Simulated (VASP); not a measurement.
A run of VASP 6.6.1 is set up as follows.

The input POSCAR:

```
ZnSe
1.0
    0.0000000000      2.8324246788      2.8324246788
    2.8324246788      0.0000000000      2.8324246788
    2.8324246788      2.8324246788      0.0000000000
Zn Se
1 1
Direct
    0.0000000000      0.0000000000      0.0000000000
    0.2500000000      0.2500000000      0.2500000000
```

Contents of INCAR.step1:

```
ALGO = Normal ; EDIFF = 1E-8
ENCUT = 500 ; ISMEAR = 0
LASPH = T ; LCHARG = F
LREAL = F ; LWAVE = T
NELM = 60 ; PREC = Accurate
SIGMA = 0.01
```

File INCAR.step2:

```
ALGO = Exact ; EDIFF = 1E-8
ENCUT = 500 ; ISMEAR = 0
ISTART = 1 ; LASPH = T
LCHARG = F ; LOPTICS = T
LREAL = F ; LWAVE = T
NBANDS = 39 ; NELM = 1
PREC = Accurate ; SIGMA = 0.01
```

INCAR.step3

```
ALGO = EVGW0 ; EDIFF = 1E-8
ENCUT = 500 ; ENCUTGW = 60
ISMEAR = 0 ; ISTART = 1
LASPH = T ; LCHARG = F
LREAL = F ; LWAVE = F
NBANDS = 39 ; NBANDSGW = 17
NELMGW = 1 ; NOMEGA = 48
PREC = Accurate ; PRECFOCK = Fast
SIGMA = 0.01
```

KPOINTS

```
k-points
0
Gamma
  2 2 2
```

Potentials or basis: VASP PAW LDA potentials, release 64 (Zn_GW, Se_GW).

Command:

```console
$ cat potpaw_LDA.64/Zn_GW/POTCAR potpaw_LDA.64/Se_GW/POTCAR > POTCAR
$ cp INCAR.step1 INCAR
$ mpirun -np 1 vasp_std > vasp.out
$ cp INCAR.step2 INCAR
$ mpirun -np 1 vasp_std > vasp.out
$ cp INCAR.step3 INCAR
$ mpirun -np 1 vasp_std > vasp.out
```

**Question.** Predict the quasiparticle gap.

**Answer.** 2.05 eV.

**Question.** Predict the least direct quasiparticle gap.

**Answer.** 2.05 eV.

**Question.** What does it give for the band gap on the k mesh, mean-field level?

**Answer.** 0.86 eV, direct.

Caveat: the k points lie up to 0.96 Å⁻¹ apart; bands, screening cutoff and mesh are small and nothing is extrapolated, so the quasiparticle values aren't converged.

The VASP run behind this (2 atoms in its input) took 37 s of wall time on one MPI rank of AMD EPYC 7R13. The host was shared with other jobs, which can slow a run.
